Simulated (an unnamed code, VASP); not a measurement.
## One calculation of H3C2N, two programs

```
H C N
1.0
     3.97454    0.00000    0.02484
     0.00000    8.05991    0.00000
    -1.30672    0.00000    7.65428
H C N
12 8 4
Direct
  0.90036 0.38805 0.15919
  0.09964 0.88805 0.34081
  0.09964 0.61195 0.84081
  0.90036 0.11195 0.65919
  0.24569 0.53285 0.17395
  0.75431 0.03285 0.32605
  0.75431 0.46715 0.82605
  0.24569 0.96715 0.67395
  0.95170 0.54528 0.32398
  0.04830 0.04528 0.17602
  0.04830 0.45472 0.67602
  0.95170 0.95472 0.82398
  0.08709 0.45985 0.24922
  0.91291 0.95985 0.25078
  0.91291 0.54015 0.75078
  0.08709 0.04015 0.74922
  0.29892 0.34944 0.36713
  0.70108 0.84944 0.13287
  0.70108 0.65056 0.63287
  0.29892 0.15056 0.86713
  0.46958 0.26083 0.46208
  0.53042 0.76083 0.03792
  0.53042 0.73917 0.53792
  0.46958 0.23917 0.96208
```

Alike in both runs: functional PBE; dispersion D3(BJ); k mesh 6 × 4 × 4; no spin polarisation.

The unnamed code relaxed the structure, and its values are those at the end. VASP's run is a single point on that final structure, the one shown.

```csv
,VASP,unnamed code
version,VASP 6.6.1,unnamed code
potentials or method,"VASP PAW PBE potentials, release 64 (H, C, N)","scalar-relativistic, plane waves, PAW"
plane-wave cutoff (eV),520,600
occupations,"gaussian, width 0.01 eV",fixed
valence electrons in the cell,64,64
```

```csv
,VASP,unnamed code,unnamed code less VASP
gap on the k mesh at the Fermi level (eV),6.74,6.73,-0.009
least direct gap on the mesh (eV),6.81,6.80,-0.011
pressure (GPa),0.3,0.0,-0.30
rms of the force components (eV/Å),0.139,0.001,-0.1378
```

One of these differences is far larger than is usual between the two programs; its cause wasn't traced.

Noted on VASP's run: the standard files for N, O and F lose accuracy on very short bonds.

Time and hardware:

- unnamed code: 129 s of wall time on 8 threads of an Intel Xeon, started by `dft run input.yaml --threads 8 --pin off --max-ram 16384MiB --backend cpu --events-out ev --progress --plain --runs-dir out`.

Each run was timed once on a shared host, so it is rough. The unnamed code's time covers its whole relaxation, of 14 steps. The unnamed code was a development build. These times show the scale of the cost.
